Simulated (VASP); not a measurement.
# YbGe2Pd3 (Cmmm) in VASP: single point with PBE

Aim: the single point of YbGe2Pd3 with PBE.

Everything below comes from runs of VASP 6.6.1. Logs are shortened: lines on timing, memory, paths and dates and some standing lists are left out, and cuts for length are marked.

### 1 The cell of the first run

The structure is orthorhombic, space group Cmmm (No. 65). Conventional cell: a = 6.207 Å, b = 9.465 Å, c = 3.089 Å, α = 90.00°, β = 90.00°, γ = 90.00°. Within 3.5 Å of Yb (site symmetry mmm) lie 2 Ge at 2.69 Å and 2 Yb at 3.09 Å and 10 Pd at 3.10 to 3.22 Å. Within 2.7 Å of Ge (site symmetry m2m) lie 5 Pd at 2.04 to 2.21 Å and 1 Yb at 2.69 Å. Pd (site symmetry mmm) has 2 Ge at 2.04 Å within 2.7 Å. Within 2.9 Å of Pd (site symmetry 2/m) lie 4 Ge at 2.21 Å.

The cell was generated, and may not be a known phase.

### 2 Single point, PBE

File INCAR:

```
SYSTEM = YbGe2Pd3
ALGO = All
EDIFF = 1E-6
ENCUT = 690
GGA = PE
GGA_COMPAT = .FALSE.
ISEARCH = 1
ISIF = 2
ISMEAR = 0
KPAR = 4
LASPH = .TRUE.
LCHARG = .FALSE.
LMAXMIX = 6
LREAL = .FALSE.
LWAVE = .FALSE.
NBANDS = 50
NELM = 300
PREC = Accurate
SIGMA = 0.1
```

File KPOINTS:

```
k-points
0
G
  4 4 6
  0 0 0
```

File POSCAR:

```
YbGe2Pd3
1.0
    3.1035708700     -4.7327077600      0.0000000000
    3.1035708700      4.7327077600      0.0000000000
    0.0000000000      0.0000000000      3.0892845700
Yb Ge Pd
1 2 3
Direct
    0.5000000000      0.5000000000      0.0000000000
    0.2156325000      0.7843675000      0.0000000000
    0.7843675000      0.2156325000      0.0000000000
    0.0000000000      0.0000000000      0.0000000000
    0.5000000000      0.0000000000      0.5000000000
    0.0000000000      0.5000000000      0.5000000000
```

Potentials or basis: VASP PAW PBE potentials, release 64 (Yb, Ge_d, Pd).

Command:

```sh
$ cat potpaw_PBE.64/Yb/POTCAR potpaw_PBE.64/Ge_d/POTCAR potpaw_PBE.64/Pd/POTCAR > POTCAR
$ mpirun -np 4 vasp_std > vasp.out
```

OUTCAR:

```text
SYSTEM = YbGe2Pd3
   EDIFF = 1E-6
   ENCUT = 690
   GGA = PE
   ISIF = 2
   ISMEAR = 0
   LASPH = .TRUE.
   LREAL = .FALSE.
   NELM = 300
   PREC = Accurate

 ion  position               nearest neighbor table
   1  0.500  0.500  0.000-   2 2.69   3 2.69   4 3.10   4 3.10   6 3.22   5 3.22   6 3.22   5 3.22
                             5 3.22   6 3.22   6 3.22   5 3.22
   2  0.216  0.784  0.000-   4 2.04   5 2.21   6 2.21   5 2.21   6 2.21   1 2.69
   3  0.784  0.216  0.000-   4 2.04   5 2.21   6 2.21   5 2.21   6 2.21   1 2.69
   4  0.000  0.000  0.000-   2 2.04   3 2.04   1 3.10   1 3.10   6 3.22   5 3.22   6 3.22   6 3.22
                             6 3.22   5 3.22   5 3.22   5 3.22
   5  0.500  0.000  0.500-   2 2.21   3 2.21   2 2.21   3 2.21   6 3.10   6 3.10   4 3.22   1 3.22
                             4 3.22   1 3.22   1 3.22   4 3.22   4 3.22   1 3.22
   6  0.000  0.500  0.500-   2 2.21   3 2.21   2 2.21   3 2.21   5 3.10   5 3.10   4 3.22   1 3.22
                             4 3.22   4 3.22   4 3.22   1 3.22   1 3.22   1 3.22

  LATTYP: Found a base centered orthorhombic cell.
 ALAT       =     6.2071417400
 B/A-ratio  =     1.5249233732
 C/A-ratio  =     0.4976984093

  Lattice vectors:

 A1 = (   3.1035708700,  -4.7327077600,   0.0000000000)
 A2 = (   3.1035708700,   4.7327077600,   0.0000000000)
 A3 = (   0.0000000000,   0.0000000000,   3.0892845700)

Analysis of symmetry for initial positions (statically):
=====================================================================
 Subroutine PRICEL returns:
 Original cell was already a primitive cell.

 Routine SETGRP: Setting up the symmetry group for a
 base centered orthorhombic supercell.

 Subroutine GETGRP returns: Found  8 space group operations
 (whereof  8 operations were pure point group operations)
 out of a pool of  8 trial point group operations.

The static configuration has the point symmetry D_2h.

Analysis of symmetry for dynamics (positions and initial velocities):
=====================================================================
 Subroutine PRICEL returns:
 Original cell was already a primitive cell.

 Routine SETGRP: Setting up the symmetry group for a
 base centered orthorhombic supercell.

 Subroutine GETGRP returns: Found  8 space group operations
 (whereof  8 operations were pure point group operations)
 out of a pool of  8 trial point group operations.

The dynamic configuration has the point symmetry D_2h.

 Subroutine INISYM returns: Found  8 space group operations
 (whereof  8 operations are pure point group operations),
 and found     1 'primitive' translations

----------------------------------------------------------------------------------------

                                     Primitive cell

  volume of cell :      90.7526

  direct lattice vectors                    reciprocal lattice vectors
     3.103570870 -4.732707760  0.000000000     0.161104747 -0.105647766  0.000000000
     3.103570870  4.732707760  0.000000000     0.161104747  0.105647766  0.000000000
     0.000000000  0.000000000  3.089284570     0.000000000  0.000000000  0.323699542

  length of vectors
     5.659564903  5.659564903  3.089284570     0.192655625  0.192655625  0.323699542

  position of ions in fractional coordinates (direct lattice)
     0.500000000  0.500000000  0.000000000
     0.215632500  0.784367500  0.000000000
     0.784367500  0.215632500  0.000000000
     0.000000000  0.000000000  0.000000000
     0.500000000  1.000000000  0.500000000
     1.000000000  0.500000000  0.500000000

  ion indices of the primitive-cell ions
   primitive index   ion index
                 1           1
                 2           2
                 3           3
                 4           4
                 5           5
                 6           6

----------------------------------------------------------------------------------------

 KPOINTS: k-points

Automatic generation of k-mesh.
 Grid dimensions read from file:
 generate k-points for:    4    4    6

 Generating k-lattice:

  Cartesian coordinates                     Fractional coordinates (reciprocal lattice)
     0.040276187 -0.026411941  0.000000000     0.250000000 -0.000000000  0.000000000
     0.040276187  0.026411941  0.000000000    -0.000000000  0.250000000  0.000000000
     0.000000000  0.000000000  0.053949924     0.000000000  0.000000000  0.166666667

  Length of vectors
     0.048163906  0.048163906  0.053949924

  Shift w.r.t. Gamma in fractional coordinates (k-lattice)
     0.000000000  0.000000000  0.000000000

 Subroutine IBZKPT returns following result:
 ===========================================

 Found     28 irreducible k-points:

 Following reciprocal coordinates:
            Coordinates               Weight
  0.000000  0.000000  0.000000      1.000000
  0.250000  0.000000  0.000000      4.000000
  0.500000  0.000000  0.000000      2.000000
  0.250000  0.250000  0.000000      2.000000
  0.500000  0.250000  0.000000      4.000000
 -0.250000  0.250000  0.000000      2.000000
[... 16 lines left out ...]
  0.250000  0.000000  0.500000      4.000000
  0.500000  0.000000  0.500000      2.000000
 [... further k-points ...]
   k-points           NKPTS =     28   k-points in BZ     NKDIM =     28   number of bands    NBANDS=     50
   number of dos      NEDOS =    301   number of ions     NIONS =      6
   total plane-waves  NPLWV =  64512
   dimension x,y,z NGX =    48 NGY =   48 NGZ =   28
   dimension x,y,z NGXF=    96 NGYF=   96 NGZF=   56
   ions per type =               1   2   3
   NGX,Y,Z   is equivalent  to a cutoff of  14.10, 14.10, 15.07 a.u.
   NGXF,Y,Z  is equivalent  to a cutoff of  28.20, 28.20, 30.14 a.u.
 SYSTEM =  YbGe2Pd3
   PREC   = accura    normal or accurate (medium, high low for compatibility)
   ISTART =      0    job   : 0-new  1-cont  2-samecut
   ICHARG =      2    charge: 1-file 2-atom 10-const
   ISPIN  =      1    spin polarized calculation?
   LNONCOLLINEAR =      F non collinear calculations
   LSORBIT =      F    spin-orbit coupling
   LASPH  =      T    aspherical Exc in radial PAW
   ENCUT  =  690.0 eV  50.71 Ry    7.12 a.u.  12.12 12.12  6.62*2*pi/ulx,y,z
   NELM   =    300;   NELMIN=  2; NELMDL= -5     # of ELM steps
   EDIFF  = 0.1E-05   stopping-criterion for ELM
   LREAL  =      F    real-space projection
   EDIFFG = 0.1E-04   stopping-criterion for IOM
   NSW    =      0    number of steps for IOM
   IBRION =     -1    ionic relax: 0-MD 1-quasi-New 2-CG
   NFREE  =      0    steps in history (QN), initial steepest desc. (CG)
   ISIF   =      2    stress and relaxation
   ISYM   =      2    0-nonsym 1-usesym 2-fastsym
   POTIM  = 0.5000    time-step for ionic-motion
   TEBEG  =    0.0;   TEEND  =   0.0 temperature during run
   PSTRESS=    0.0 pullay stress
   NELECT =      82.0000    total number of electrons
   NUPDOWN=      -1.0000    fix difference up-down
   EMIN   =  10.00;   EMAX   =-10.00  energy-range for DOS
   EFERMI =   0.00;   METHOD = LEGACY
   ISMEAR =     0;   SIGMA  =   0.10  broadening in eV -4-tet -1-fermi 0-gaus
   EFERMI_NEDOS =   21; number of points for ismear=-14 and -15
   IALGO  =     58    algorithm
   IMIX   =      4    mixing-type and parameters
     AMIX     =   0.40;   BMIX     =  1.00
     AMIX_MAG =   1.60;   BMIX_MAG =  1.00
  volume/ion in A,a.u.               =      15.13       102.07
  Fermi-wavevector in a.u.,A,eV,Ry     =   1.582680  2.990831 34.080893  2.504875
  Thomas-Fermi vector in A             =   2.682566
   LORBIT       =      0    0 simple, 1 ext, 2 COOP (PROOUT), +10 PAW based schemes
   GGA     = PE    functional components
   LHFCALC =     F    Hartree Fock is set to
   AEXX    =    0.0000 exact exchange contribution
   IVDW    =     0    specifies the selected vdW correction
   LEPSILON=     F    determine dielectric tensor
   LRPA    =     F    only Hartree local field effects (RPA)
 non-spin polarized calculation
 Gauss-broadening in eV      SIGMA  =   0.10
  energy-cutoff  :      690.00
  volume of cell :       90.75
 maximum number of plane-waves:      3774
   NGX = 25   NGY = 25   NGZ = 13

 number of electron      81.9999996 magnetization

 Free energy of the ion-electron system (eV)
  ---------------------------------------------------
  ext. energy  EPLUGINS =         0.00000000
  ---------------------------------------------------
  free energy    TOTEN  =       -22.83796756 eV

  energy without entropy =      -22.82458831  energy(sigma->0) =      -22.83127794

 E-fermi :   9.7063     XC(G=0): -12.7912

 val. band max:        9.6751828908   @ k =  -0.2500   0.2500   0.3333
 cond. band min:       9.7211891504   @ k =  -0.2500   0.2500   0.5000
 fundamental gap:      0.0460062596
 Fermi energy:         9.7063153571

 k-point     1 :       0.0000    0.0000    0.0000
  band No.  band energies     occupation
      1     -41.8781      2.00000
      2     -15.9539      2.00000
      3     -15.9210      2.00000
      4     -15.8871      2.00000
      5     -15.8514      2.00000
      6     -15.8217      2.00000
[... 42 lines left out ...]
     49      15.8081      0.00000
     50      17.1861      0.00000

 k-point     2 :       0.2500    0.0000    0.0000
  band No.  band energies     occupation
      1     -41.8781      2.00000
      2     -15.9666      2.00000
      3     -15.9070      2.00000
      4     -15.8745      2.00000
      5     -15.8402      2.00000
      6     -15.8373      2.00000
[... 42 lines left out ...]
     49      15.8079      0.00000
     50      16.4800      0.00000

 k-point     3 :       0.5000    0.0000    0.0000
  band No.  band energies     occupation
      1     -41.8780      2.00000
      2     -15.9764      2.00000
      3     -15.8729      2.00000
      4     -15.8727      2.00000
      5     -15.8649      2.00000
      6     -15.8187      2.00000
[... 1102 lines left out ...]
     49      14.9105      0.00000
     50      15.3819      0.00000

 k-point    24 :       0.5000    0.0000    0.5000
  band No.  band energies     occupation
      1     -41.8187      2.00000
      2     -15.9562      2.00000
      3     -15.8653      2.00000
      4     -15.8647      2.00000
      5     -15.8384      2.00000
      6     -15.8107      2.00000
[... 42 lines left out ...]
     49      14.9243      0.00000
     50      15.4244      0.00000

 [... further k-points ...]

------------------------ aborting loop because EDIFF is reached ----------------------------------------

  FORCE on cell =-STRESS in cart. coord.  units (eV):
  Direction    XX          YY          ZZ          XY          YZ          ZX
  --------------------------------------------------------------------------------------
  -------------------------------------------------------------------------------------
  Total       36.4176990     44.6835585     38.7682101     -0.0000000      0.0000000      0.0000000
  in kB      642.9301895    788.8584265    684.4268939     -0.0000000      0.0000000      0.0000000
  external PRESSURE =     705.4051700 kB  Pullay stress =       0.0000000 kB

 VOLUME and BASIS-vectors are now :
 -----------------------------------------------------------------------------
  energy-cutoff  :      690.00
  volume of cell :       90.75
      direct lattice vectors                 reciprocal lattice vectors
     3.103570870 -4.732707760  0.000000000     0.161104747 -0.105647766  0.000000000
     3.103570870  4.732707760  0.000000000     0.161104747  0.105647766  0.000000000
     0.000000000  0.000000000  3.089284570     0.000000000  0.000000000  0.323699542

 POSITION                                       TOTAL-FORCE (eV/Angst)
 -----------------------------------------------------------------------------------
      3.10357      0.00000      0.00000         0.000000     -0.000000      0.000000
      3.10357      2.69166      0.00000         0.000000     -4.295826     -0.000000
      3.10357     -2.69166      0.00000         0.000000      4.295826      0.000000
      0.00000      0.00000      0.00000         0.000000     -0.000000      0.000000
      1.55179     -2.36635      1.54464        -0.000000     -0.000000      0.000000
      1.55179      2.36635      1.54464         0.000000     -0.000000      0.000000
 -----------------------------------------------------------------------------------
    total drift:                               -0.000000     -0.000000     -0.000000

  FREE ENERGIE OF THE ION-ELECTRON SYSTEM (eV)
  ---------------------------------------------------
  free  energy   TOTEN  =       -22.8379675602 eV

  energy  without entropy=      -22.8245861392  energy(sigma->0) =      -22.83127685
```

Run time: 2.9 min. Hardware: 4 MPI ranks of Intel Xeon 6975P-C (Granite Rapids), shared host; peak memory 0.53 GiB.

What came out:

* Free energy: -22.8380 eV
* Pressure: 70.5 GPa
* Largest force: 4.296 eV/Å
* Band gap on the k mesh: zero (bands 41 and 42 overlap by 1.00 eV)

Forces on the atoms (eV/Å):
```
Yb   0.000  0.000  0.000
Ge   0.000 -4.296  0.000
Ge   0.000  4.296  0.000
Pd   0.000  0.000  0.000
Pd   0.000  0.000  0.000
Pd   0.000  0.000  0.000
```

Levels at points of the mesh, in eV from the Fermi level:
```csv
k point,band 39,band 40,band 41,band 42,band 43,band 44
"(0.00, 0.00, 0.00)",-0.41,-0.38,-0.32,-0.26,0.31,1.91
"(0.50, 0.00, 0.00)",-0.37,-0.31,-0.24,0.20,0.42,1.74
"(0.50, 0.50, 0.00)",-0.30,-0.25,-0.25,1.00,2.09,2.45
"(0.00, 0.00, 0.50)",-0.31,-0.26,0.05,0.45,0.95,1.11
"(0.50, 0.00, 0.50)",-0.31,-0.30,-0.24,0.29,1.34,1.59
"(0.50, 0.50, 0.50)",-0.32,-0.25,-0.10,0.57,0.81,0.85
```

Caveat: the stress differs along the axes, from 64 to 79 GPa; spin-orbit coupling is left out, which moves the levels of the heavy elements; forces of over 1 eV/Å act on the atoms, so gaps and moduli don't describe the material at rest. Spin polarisation is off, so any magnetic state and its effect on volume and gap are missing.

The gap in the log of VASP goes by the Fermi energy; the results here count the filled bands.